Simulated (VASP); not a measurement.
Write the native input for VASP 6.6.1 that does the following.

| Quantity | Value |
| --- | --- |
| Task | single point |
| Functional | PBE |
| Potentials or basis | VASP PAW PBE potentials, release 64 (Ge_d, Se) |
| Cutoff | 520 eV |
| k mesh | 10 × 10 × 1 |
| Occupations | gaussian, width 0.01 eV |
| Spin | no spin polarisation |
| Dipole correction | yes |
| Further INCAR settings | LREAL = Auto; ALGO = Normal; EDIFF = 1e-07; NBANDS = 94 |

The structure of GeSe lies in POSCAR:

```
GeSe
1.0
    3.8300000000      0.0000000000      0.0000000000
    0.0000000000      4.3800000000      0.0000000000
    0.0000000000      0.0000000000     34.9688200000
Ge Se
8 8
Direct
    0.7500000000      0.8940000000      0.2287752346
    0.2500000000      0.3940000000      0.3083838688
    0.7500000000      0.6060000000      0.3830555335
    0.2500000000      0.1060000000      0.4626641677
    0.7500000000      0.8940000000      0.5373358323
    0.2500000000      0.3940000000      0.6169444665
    0.7500000000      0.6060000000      0.6916161312
    0.2500000000      0.1060000000      0.7712247654
    0.2500000000      0.5030000000      0.2371063708
    0.7500000000      0.0030000000      0.3000527327
    0.2500000000      0.9970000000      0.3913866696
    0.7500000000      0.4970000000      0.4543330315
    0.2500000000      0.5030000000      0.5456669685
    0.7500000000      0.0030000000      0.6086133304
    0.2500000000      0.9970000000      0.6999472673
    0.7500000000      0.4970000000      0.7628936292
```

These files were run (other wordings do the same):

INCAR

```
  PREC = Accurate
  ENCUT = 520
  EDIFF = 1E-7
  ISMEAR = 0
  SIGMA = 0.01
  LREAL = Auto
  LASPH = T
  NELM = 100
  ALGO = Normal
  ISIF = 2
  LWAVE = F
  LCHARG = F
  LDIPOL = T
  IDIPOL = 3
  DIPOL = 0.5 0.5 0.500
  GGA = PE
  NBANDS = 94
  LUSENCCL = F
```

KPOINTS

```
Automatic mesh
0
Gamma
  10 10 1
```

Potentials or basis: VASP PAW PBE potentials, release 64 (Ge_d, Se).

Command:

```sh
$ cat potpaw_PBE.64/Ge_d/POTCAR potpaw_PBE.64/Se/POTCAR > POTCAR
$ mpirun -np 1 vasp_std > vasp.out
```

It gave:

| Item | Value |
| --- | --- |
| Largest force | 0.394 eV/Å |
| Band gap on the k mesh | 0.88 eV (least direct gap 0.89 eV) |

Wall time 12 min on 1 × NVIDIA H100 80GB with 1 thread of AMD EPYC 7R13 Processor (Zen 3), with other jobs on the host, peak memory 2.3 GiB.
